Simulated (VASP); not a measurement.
Wanted: the native input for a VASP 6.6.1 run.

| Item | Value |
| --- | --- |
| Task | single point |
| Functional | PBE |
| Dispersion | D3(BJ) |
| Potentials or basis | VASP PAW PBE potentials, release 64 (Sn_d, Te) |
| Cutoff | 520 eV |
| k mesh | 12 × 12 × 4 |
| Occupations | gaussian, width 0.1 eV |
| Spin | no spin polarisation |
| Dipole correction | no |
| Further INCAR settings | ALGO = Normal; EDIFF = 1e-06; NBANDS = 35 |

The structure of SnTe2 lies in POSCAR:

```
SnTe2
1.0
    4.1910939796      0.0000000000      0.0000000000
   -2.0955469898      3.6295938560      0.0000000000
    0.0000000000      0.0000000000     12.0158785012
Sn Te
2 4
Direct
    0.3333333333      0.6666666667      0.1202107913
    0.6666666667      0.3333333333      0.6202107913
    0.6666666667      0.3333333333      0.9743186651
    0.0000000000      0.0000000000      0.2712600936
    0.3333333333      0.6666666667      0.4743186651
    0.0000000000      0.0000000000      0.7712600936
```

One way to write it, as run:

INCAR

```
PREC = Accurate ; ENCUT = 520
EDIFF = 1E-6 ; ISMEAR = 0
SIGMA = 0.1 ; LREAL = F
LASPH = T ; NELM = 60
ALGO = Normal ; ISIF = 2
LWAVE = F ; LCHARG = T
GGA = PE ; IVDW = 12
LELF = T ; LVHAR = T
NBANDS = 35
```

KPOINTS

```
regular mesh
0
Gamma
  12 12 4
```

Potentials or basis: VASP PAW PBE potentials, release 64 (Sn_d, Te).

Launch:

```console
$ cat potpaw_PBE.64/Sn_d/POTCAR potpaw_PBE.64/Te/POTCAR > POTCAR
$ mpirun -np 1 vasp_std > vasp.out
```

Results of the run:

```yaml
Pressure: 0.0 GPa
Largest_force: 0.013 eV/Å
Band_gap_on_the_k_mesh: zero (bands 26 and 27 overlap by 0.62 eV)
Dispersion_energy_per_atom: -0.434 eV
```

Caveat: semilocal functionals underestimate gaps, and a narrow one can read as zero; spin-orbit coupling is left out, which moves the levels of the heavy elements.

It took 8.9 min on 1 thread of Intel(R) Xeon(R) Processor (Emerald Rapids) (shared host), peak memory 0.49 GiB.
